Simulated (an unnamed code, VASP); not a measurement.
**ZrN: VASP beside the unnamed code**

Contents of INCAR:

```
PREC = Accurate ; ENCUT = 600
EDIFF = 1E-6 ; ISMEAR = -1
SIGMA = 0.05 ; LREAL = False
LASPH = True ; NELM = 120
ALGO = Normal ; ISIF = 2
LWAVE = False ; LCHARG = True
GGA = PE ; LELF = True
LVHAR = True ; NBANDS = 16
GGA_COMPAT = False
```

Contents of KPOINTS:

```
Automatic mesh
0
Gamma
  10 10 10
```

Contents of POSCAR:

```
ZrN
1.0
    0.0000000000      2.2845632933      2.2845632933
    2.2845632933      0.0000000000      2.2845632933
    2.2845632933      2.2845632933      0.0000000000
Zr N
1 1
Direct
    0.5000000000      0.5000000000      0.5000000000
    0.0000000000      0.0000000000      0.0000000000
```

File input.yaml:

```yaml
crystal:
  lattice:
    - [0.0, 2.2845632933, 2.2845632933]
    - [2.2845632933, 0.0, 2.2845632933]
    - [2.2845632933, 2.2845632933, 0.0]
  atoms:
    - { symbol: Zr, position: [0.5, 0.5, 0.5] }
    - { symbol: "N", position: [0.0, 0.0, 0.0] }
hamiltonian:
  xc: pbe
  pseudopotentials: { kind: paw, paw: { folder: soft_1 } }
kpoints:
  mp_grid: { grid: [10, 10, 10] }
scf:
  occupations: { method: fermi_dirac, width: 0.05 }
output:
  forces: true
  stress: true
  eigenvalues: true
  write_density: true
  write_potential: true
  elf: true
  volumetric_format: npy
```

Alike in both runs: task single point; functional PBE; k mesh 10 × 10 × 10; occupations fermi-dirac, width 0.05 eV; no spin polarisation.

|  | VASP | unnamed code |
| --- | --- | --- |
| version | VASP 6.6.1 | unnamed code |
| potentials or method | VASP PAW PBE potentials, release 64 (Zr_sv, N) | unnamed-code PAW soft_1 |
| plane-wave cutoff (eV) | 600 | 420 |
| valence electrons in the cell | 17 | 17 |

The unnamed code gave:

* gap on the k mesh at the Fermi level (eV): none
* pressure (GPa): 4.4

Question: Estimate VASP's values.

Answer: gap on the k mesh at the Fermi level (eV): none; pressure (GPa): 4.5.

A gap of «none» marks a metal or a gap that the smearing closes. The functional is the same, so the differences come from potentials, cutoffs and numerics.

Run times:

- unnamed code: 0.93 s of wall time on 1 thread of an Intel Xeon at 2.3 GHz, started by `dft run input.yaml --threads 1 --pin off --max-ram 3584MiB --backend cpu --events-out ev --progress --plain --runs-dir out`.

Each run was timed once on a shared host, so it is rough. A time includes anything else that the run computed. The unnamed code was a development build. These times show the scale of the cost.
